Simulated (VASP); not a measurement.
Wanted: the native input for a VASP 6.6.1 run.

```
Task                   : single point
Functional             : PBE
Potentials or basis    : VASP PAW PBE potentials, release 64 (Cs_sv, Sr_sv, Sb)
Cutoff                 : 500 eV
k mesh                 : 4 × 4 × 4
Occupations            : fermi-dirac, width 0.1 eV
Spin                   : no spin polarisation
Dipole correction      : no
Further INCAR settings : ALGO = Normal; EDIFF = 1e-06; NBANDS = 27
```

The structure of Cs2SrSb2 lies in POSCAR:

```
Cs2SrSb2
1.0
    0.0000000000      5.1845080000      0.0000000000
    5.1845080000      0.0000000000      0.0000000000
    2.5922540000      2.5922540000     -6.2630500000
Cs Sr Sb
2 1 2
Direct
    0.7500000000      0.2500000000      0.5000000000
    0.2500000000      0.7500000000      0.5000000000
    0.0000000000      0.0000000000      0.0000000000
    0.3750000000      0.3750000000      0.2500000000
    0.6250000000      0.6250000000      0.7500000000
```

One way to write it, as run:

INCAR

```
ALGO = Normal
EDIFF = 1E-6
ENCUT = 500
GGA = PE
GGA_COMPAT = F
ISIF = 2
ISMEAR = -1
LASPH = T
LCHARG = F
LREAL = F
LWAVE = F
NBANDS = 27
NELM = 120
PREC = Accurate
SIGMA = 0.1
```

KPOINTS

```
k-points
0
Gamma
  4 4 4
```

Potentials or basis: VASP PAW PBE potentials, release 64 (Cs_sv, Sr_sv, Sb).

The run is started by

```console
$ cat potpaw_PBE.64/Cs_sv/POTCAR potpaw_PBE.64/Sr_sv/POTCAR potpaw_PBE.64/Sb/POTCAR > POTCAR
$ mpirun -np 1 vasp_std > vasp.out
```

Results of the run:

```json
{"Pressure": "14.5 GPa", "Largest force": "4.478 eV/Å", "Band gap on the k mesh": "zero (bands 19 and 20 overlap by 0.66 eV)"}
```

Caveat: the cell stands under pressure; spin-orbit coupling is left out, which moves the levels of the heavy elements; forces of over 1 eV/Å act on the atoms, so gaps and moduli don't describe the material at rest.

Wall time 64 s on 1 thread of Intel Xeon 8481C, with other jobs on the host, peak memory 0.31 GiB.
